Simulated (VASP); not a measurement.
Set up this calculation in VASP 6.6.1, as the native input.

* Task: single point
* Functional: PBE
* Potentials or basis: VASP PAW PBE potentials, release 64 (Fe)
* Cutoff: 450 eV
* k mesh: 2 × 2 × 2
* Occupations: fermi-dirac, width 0.1 eV
* Spin: collinear spin, ferromagnetic start
* Starting moments: [2.3, 2.3, 2.3, 2.3, 2.3, 2.3, 2.3, 2.3, 2.3, 2.3, 2.3, 2.3, 2.3, 2.3, 2.3, 2.3] μB
* Dipole correction: no
* Second try: not_converged
* Further INCAR settings: ALGO = All; EDIFF = 1e-06; NBANDS = 82

The structure of Fe lies in POSCAR:

```
Fe
1.0
    5.6600000000      0.0000000000      0.0000000000
    0.0000000000      5.6600000000      0.0000000000
    0.0000000000      0.0000000000      5.6600000000
Fe
16
Direct
    0.0007773852      0.0055477032      0.0026325088
    0.2614840989      0.2538339223      0.2572614841
   -0.0079151943     -0.0057597173      0.4927031802
    0.2524558304      0.2323674912      0.7380918728
   -0.0063604240      0.4965547703     -0.0112190813
    0.2369787986      0.7546466431      0.2508657244
    0.0146819788      0.5093286219      0.4966607774
    0.2537809187      0.7527738516      0.7500176678
    0.4881272085     -0.0008127208      0.0093109541
    0.7426501767      0.2637809187      0.2317844523
    0.5080742049      0.0034098940      0.5030388693
    0.7655830389      0.2565901060      0.7490459364
    0.4801413428      0.5000706714      0.0084628975
    0.7545406360      0.7369787986      0.2625265018
    0.5034805654      0.4927561837      0.5036219081
    0.7515194346      0.7479151943      0.7551590106
```

These files were run (other wordings do the same):

INCAR

```
PREC     = Accurate       # precision mode
ENCUT    = 450            # plane-wave cutoff, eV
EDIFF    = 1E-6           # SCF threshold, eV
ISMEAR   = -1             # smearing method
SIGMA    = 0.1            # smearing width, eV
LREAL    = False          # projectors in reciprocal space
LASPH    = True           # aspherical terms in the spheres
NELM     = 300            # most SCF steps
ALGO     = All            # electronic algorithm
ISIF     = 2              # what is computed and relaxed
LWAVE    = False          # write WAVECAR
LCHARG   = False          # write CHGCAR
ISPIN    = 2              # spin polarisation
MAGMOM   = 2.3 2.3 2.3 2.3 2.3 2.3 2.3 2.3 2.3 2.3 2.3 2.3 2.3 2.3 2.3 2.3 # initial moments
LORBIT   = 11             # projections on sites
LMAXMIX  = 4              # l up to which the mixer works
GGA      = PE             # functional
NBANDS   = 82             # bands
GGA_COMPAT= False        
ISEARCH  = 1            
KPAR     = 2
```

KPOINTS

```
regular mesh
0
Gamma
  2 2 2
```

Potentials or basis: VASP PAW PBE potentials, release 64 (Fe).

The run is started by

```console
$ cat potpaw_PBE.64/Fe/POTCAR > POTCAR
$ mpirun -np 4 vasp_std > vasp.out
```

Results of the run:

```
Pressure                                              : -1.4 GPa
Largest force                                         : 1.264 eV/Å
Net moment                                            : 32.21 μB per cell
Site moments                                          : Fe +2.05, +1.92, +2.03, +2.01, +1.98, +1.94, +1.93, +2.04, +2.06, +1.99, +2.09 (each value once) μB
Valence electrons inside the program's atomic spheres : Fe 7.27, 7.33, 7.29, 7.30, 7.31, 7.32, 7.26, 7.28, 7.25 (each value once)
```

Caveat: the k points lie up to 0.56 Å⁻¹ apart; forces of over 1 eV/Å act on the atoms, so gaps and moduli don't describe the material at rest.

It took 13 min on 4 MPI ranks on AMD EPYC 7R13 Processor (Zen 3) (shared host), peak memory 0.31 GiB a rank.
